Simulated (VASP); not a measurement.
Wanted: the native input for a VASP 6.6.1 run.

```
Task                   : relaxation of cell and atoms
Functional             : r2SCAN
Potentials or basis    : VASP PAW PBE potentials, release 64 (Co, Ti_sv)
Cutoff                 : 660 eV
k mesh                 : 16 × 16 × 16
Occupations            : methfessel-paxton, width 0.1 eV
Spin                   : collinear spin, ferromagnetic start
Starting moments       : [1.0, 0.0] μB
Dipole correction      : no
Further INCAR settings : ALGO = Normal; EDIFF = 1e-07; IBRION = 2; EDIFFG = -0.01; NSW = 80; ISIF = 3
```

Crystal: TiCo.

```
Co Ti
1.0
     2.99000    0.00000    0.00000
     0.00000    2.99000    0.00000
     0.00000    0.00000    2.99000
Co Ti
1 1
Direct
  0.00000 0.00000 0.00000
  0.50000 0.50000 0.50000
```

The input as run:

POSCAR

```
TiCo
1.0
    2.9900000000      0.0000000000      0.0000000000
    0.0000000000      2.9900000000      0.0000000000
    0.0000000000      0.0000000000      2.9900000000
Co Ti
1 1
Direct
    0.0000000000      0.0000000000      0.0000000000
    0.5000000000      0.5000000000      0.5000000000
```

INCAR.step1

```
PREC = Accurate
ENCUT = 660
ISMEAR = 1
SIGMA = 0.1
LREAL = F
LASPH = T
NELM = 200
ISPIN = 2
MAGMOM = 1 0
LMAXMIX = 4
GGA = PE
ALGO = Normal
EDIFF = 1E-5
LWAVE = T
LCHARG = F
GGA_COMPAT = F
IBRION = 2
ISIF = 3
EDIFFG = -0.005
NELMIN = 4
NSW = 100
KPAR = 4
```

INCAR.step2

```
PREC = Accurate
ENCUT = 660
EDIFF = 1E-7
ISMEAR = 1
SIGMA = 0.1
LREAL = F
LASPH = T
NELM = 200
ALGO = Normal
ISIF = 3
LWAVE = F
LCHARG = F
ISPIN = 2
MAGMOM = 1 0
LORBIT = 11
LMAXMIX = 4
METAGGA = R2SCAN
LMIXTAU = T
IBRION = 2
NSW = 80
EDIFFG = -0.01
ISTART = 1
GGA_COMPAT = F
NELMIN = 4
KPAR = 4
```

KPOINTS

```
regular mesh
0
Gamma
  16 16 16
```

Potentials or basis: VASP PAW PBE potentials, release 64 (Co, Ti_sv).

Command:

```bash
$ cat potpaw_PBE.64/Co/POTCAR potpaw_PBE.64/Ti_sv/POTCAR > POTCAR
$ cp INCAR.step1 INCAR
$ mpirun -np 4 vasp_std > vasp.out
$ cp INCAR.step2 INCAR
$ mpirun -np 4 vasp_std > vasp.out
```

Results of the run:

| Item | Value |
| --- | --- |
| Relaxed volume | 13.34 Å³/atom |
| Relaxed cell | a = 2.988 Å, b = 2.988 Å, c = 2.988 Å, α = 90.00°, β = 90.00°, γ = 90.00° |
| Space group after relaxing (to 0.1 Å) | Pm-3m (No. 221) |
| Energy gained by relaxing | 0.0 meV/atom |
| Ionic steps | 2 |
| Pressure after relaxing | 0.1 GPa |
| Net moment | 0.88 μB per cell |
| Site moments | Co +1.37; Ti -0.28 μB |
| Valence electrons inside the program's atomic spheres | Co 8.32; Ti 10.24 |

Caveat: the PAW data sets were made with another functional, which shifts forces and pressure a little.

Run time: 15 min on 4 MPI ranks on Oxide Virtual Turin-like Processor (shared host), peak memory 0.29 GiB a rank.
